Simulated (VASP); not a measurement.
**InAs: single point with r2SCAN**

The system is InAs.

```xyz
2
Lattice="-0.0962 3.0501 3.0501 3.0501 -0.0962 3.0501 3.0501 3.0501 -0.0962" Properties=species:S:1:pos:R:3 pbc="T T T"
In   -0.0151   -0.0151   -0.0151
As    1.5161    1.5161    1.5161
```

This cell differs from its parent crystal: epitaxial 111 strain +3.0%.

```json
{
 "Program": "VASP 6.6.1",
 "Task": "single point",
 "Functional": "r2SCAN",
 "Potentials or basis": "VASP PAW PBE potentials, release 64 (In_d, As)",
 "Cutoff": "520 eV",
 "k mesh": "8 × 8 × 8",
 "Occupations": "fermi-dirac, width 0.02 eV",
 "Spin": "non-collinear spin, zero start, spin-orbit coupling",
 "Starting moments": "[[0.0, 0.0, 0.0], [0.0, 0.0, 0.0]] μB"
}
```

```yaml
Pressure: -2.2 GPa
Largest_force: 0.011 eV/Å
Net_moment: 0.00 μB per cell
Valence_electrons_inside_the_program's_atomic_spheres: In 11.41; As 2.80
```

Forces in eV/Å, atoms in the order of the input:
```
In   0.006  0.006  0.006
As  -0.006 -0.006 -0.006
```

Stress tensor (GPa, compression positive):
```
-2.19  1.08  1.08
 1.08 -2.19  1.08
 1.08  1.08 -2.19
```

Moments on the atoms (μB; x, y, z):
```
In  0.00 0.00 0.00
As  0.00 0.00 0.00
```

Run time: 35 min on 1 thread of Intel Xeon 8259CL, on a shared host, peak memory 0.58 GiB.

Caveat: the cell differs from its parent crystal (epitaxial 111 strain +3.0%); the PAW data sets were made with another functional, which shifts forces and pressure a little.
